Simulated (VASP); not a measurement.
# TiAl3 (Pmm2) in VASP: a series of runs, part 2 of 2

VASP 6.6.1. The steps go on from the part before.

**3. Single point, r2SCAN**

POSCAR reads:

```
TiAl3
1.0
    2.8396770000      0.0000000000      0.0000000000
    0.0000000000      4.6812640000      0.0000000000
    0.0000000000      0.0000000000      4.9007420000
Ti Al
1 3
Direct
    0.0000000000      0.5000000000      0.1659160000
    0.5000000000      0.5000000000      0.6672710000
    0.5000000000      0.0000000000      0.3309120000
    0.0000000000      0.0000000000      0.8359000000
```

INCAR.step1 reads:

```
  ALGO = Normal
  EDIFF = 1E-4
  ENCUT = 520
  GGA = PE
  ISMEAR = 0
  LASPH = True
  LCHARG = False
  LREAL = False
  LWAVE = True
  NBANDS = 18
  NELM = 80
  PREC = Accurate
  SIGMA = 0.05
```

INCAR.step2 reads:

```
  ALGO = Normal
  EDIFF = 1E-7
  ENCUT = 520
  ISIF = 2
  ISMEAR = 0
  ISTART = 1
  LASPH = True
  LCHARG = False
  LMIXTAU = True
  LREAL = False
  LWAVE = False
  METAGGA = R2SCAN
  NBANDS = 18
  NELM = 80
  PREC = Accurate
  SIGMA = 0.05
```

KPOINTS reads:

```
k-points
0
Gamma
  14 10 10
```

Potentials or basis: VASP PAW PBE potentials, release 64 (Ti_sv, Al).

Started as:

```
$ cat potpaw_PBE.64/Ti_sv/POTCAR potpaw_PBE.64/Al/POTCAR > POTCAR
$ cp INCAR.step1 INCAR
$ mpirun -np 1 vasp_std > vasp.out
$ cp INCAR.step2 INCAR
$ mpirun -np 1 vasp_std > vasp.out
```

OUTCAR:

```text
EDIFF = 1E-7
   ENCUT = 520
   ISIF = 2
   ISMEAR = 0
   ISTART = 1
   LASPH = True
   LREAL = False
   METAGGA = R2SCAN
   NELM = 80
   PREC = Accurate

 ion  position               nearest neighbor table
   1  0.000  0.500  0.166-   2 2.83   2 2.83   2 2.84   2 2.84   4 2.85   4 2.85   3 2.85   3 2.85
                             3 2.85   3 2.85
   2  0.500  0.500  0.667-   1 2.83   1 2.83   1 2.84   1 2.84   4 2.86   4 2.86   4 2.86   4 2.86
                             3 2.86   3 2.86
   3  0.500  0.000  0.331-   4 2.81   4 2.81   4 2.85   4 2.85   1 2.85   1 2.85   1 2.85   1 2.85
                             2 2.86   2 2.86
   4  0.000  0.000  0.836-   3 2.81   3 2.81   1 2.85   1 2.85   3 2.85   3 2.85   2 2.86   2 2.86
                             2 2.86   2 2.86

  LATTYP: Found a simple orthorhombic cell.
 ALAT       =     2.8396770000
 B/A-ratio  =     1.6485198845
 C/A-ratio  =     1.7258096607

  Lattice vectors:

 A1 = (   2.8396770000,   0.0000000000,   0.0000000000)
 A2 = (   0.0000000000,   4.6812640000,   0.0000000000)
 A3 = (   0.0000000000,   0.0000000000,   4.9007420000)
[... 179 lines left out ...]

 E-fermi :   8.0695     XC(G=0): -11.3936

 val. band max:        8.0682664339   @ k =   0.5000   0.0000   0.4000
 cond. band min:       8.0703264558   @ k =   0.0000   0.5000   0.5000
 fundamental gap:      0.0020600220
 Fermi energy:         8.0694635942

 k-point     1 :       0.0000    0.0000    0.0000
  band No.  band energies     occupation
      1     -50.8178      2.00000
      2     -26.1125      2.00000
      3     -26.1013      2.00000
      4     -25.7093      2.00000
      5      -2.6945      2.00000
      6       2.7238      2.00000
[... 481 lines left out ...]
      5       2.2091      2.00000
      6       2.3699      2.00000
[... 10 lines left out ...]
     17      12.2144      0.00000
     18      12.6858      0.00000

 [... further k-points ...]

------------------------ aborting loop because EDIFF is reached ----------------------------------------

  FORCE on cell =-STRESS in cart. coord.  units (eV):
  Direction    XX          YY          ZZ          XY          YZ          ZX
  --------------------------------------------------------------------------------------
  -------------------------------------------------------------------------------------
  Total       -1.5760448     -0.6605389     -0.5343985      0.0000000      0.0000000      0.0000000
  in kB      -38.7601292    -16.2448255    -13.1426173      0.0000000      0.0000000      0.0000000
  external PRESSURE =     -22.7158573 kB  Pullay stress =       0.0000000 kB

 VOLUME and BASIS-vectors are now :
 -----------------------------------------------------------------------------
  energy-cutoff  :      520.00
  volume of cell :       65.15
      direct lattice vectors                 reciprocal lattice vectors
     2.839677000  0.000000000  0.000000000     0.352152727  0.000000000  0.000000000
     0.000000000  4.681264000  0.000000000     0.000000000  0.213617519  0.000000000
     0.000000000  0.000000000  4.900742000     0.000000000  0.000000000  0.204050734

 POSITION                                       TOTAL-FORCE (eV/Angst)
 -----------------------------------------------------------------------------------
      0.00000      2.34063      0.81311         0.000000      0.000000     -0.015984
      1.41984      2.34063      3.27012         0.000000      0.000000     -0.020899
      1.41984      0.00000      1.62171         0.000000      0.000000      0.046251
      0.00000      0.00000      4.09653         0.000000      0.000000     -0.009367
 -----------------------------------------------------------------------------------
    total drift:                               -0.000000      0.000000     -0.001272

  FREE ENERGIE OF THE ION-ELECTRON SYSTEM (eV)
  ---------------------------------------------------
  free  energy   TOTEN  =       -34.1987160067 eV

  energy  without entropy=      -34.1958566483  energy(sigma->0) =      -34.19728633
```

OUTCAR.step1:

```text
EDIFF = 1E-4
   ENCUT = 520
   GGA = PE
   ISMEAR = 0
[... 739 lines left out ...]
      0.00000      2.34063      0.81311         0.000000      0.000000     -0.045160
      1.41984      2.34063      3.27012         0.000000      0.000000     -0.001598
      1.41984      0.00000      1.62171         0.000000      0.000000      0.030793
      0.00000      0.00000      4.09653         0.000000      0.000000      0.015965
 -----------------------------------------------------------------------------------
    total drift:                                0.000000      0.000000      0.000234

  FREE ENERGIE OF THE ION-ELECTRON SYSTEM (eV)
  ---------------------------------------------------
  free  energy   TOTEN  =       -20.0350139542 eV

  energy  without entropy=      -20.0318057926  energy(sigma->0) =      -20.03340987
```

OSZICAR.step1:

```text
N       E                     dE             d eps       ncg     rms          rms(c)
DAV:   1     0.130855532112E+03    0.13086E+03   -0.95143E+03 10368   0.109E+03
DAV:   2    -0.861235108852E+01   -0.13947E+03   -0.13612E+03 10494   0.294E+02
DAV:   3    -0.210819172650E+02   -0.12470E+02   -0.12265E+02 18222   0.727E+01
DAV:   4    -0.218341235673E+02   -0.75221E+00   -0.74965E+00 13210   0.149E+01
DAV:   5    -0.218652810052E+02   -0.31157E-01   -0.31147E-01 15192   0.298E+00    0.101E+01
DAV:   6    -0.214742016986E+02    0.39108E+00   -0.27467E+01 14256   0.338E+01    0.845E+00
DAV:   7    -0.201250036925E+02    0.13492E+01   -0.11750E+01 13588   0.215E+01    0.294E+00
DAV:   8    -0.200562740607E+02    0.68730E-01   -0.88371E-01 12798   0.758E+00    0.127E+00
DAV:   9    -0.200350594716E+02    0.21215E-01   -0.13942E-01 12738   0.296E+00    0.358E-01
DAV:  10    -0.200353121586E+02   -0.25269E-03   -0.85629E-03 13964   0.763E-01    0.151E-01
DAV:  11    -0.200350033316E+02    0.30883E-03   -0.21628E-03 12288   0.396E-01    0.808E-02
DAV:  12    -0.200350139542E+02   -0.10623E-04   -0.14810E-04  7840   0.116E-01
   1 F= -.20035014E+02 E0= -.20033410E+02  d E =-.320816E-02
```

It took 9.4 min on 1 thread of Intel Xeon 6975P-C (Granite Rapids), shared host; peak memory 0.42 GiB.

Results:

```yaml
Free_energy: -34.1987 eV
Pressure: -2.3 GPa
Largest_force: 0.046 eV/Å
Band_gap_on_the_k_mesh: zero (an odd number of electrons rules out a gap without spin polarisation)
```

Forces on the atoms (eV/Å):
```
Ti   0.000  0.000 -0.016
Al   0.000  0.000 -0.021
Al   0.000  0.000  0.046
Al   0.000  0.000 -0.009
```

Caveat: the PAW data sets were made with another functional, which shifts forces and pressure a little.
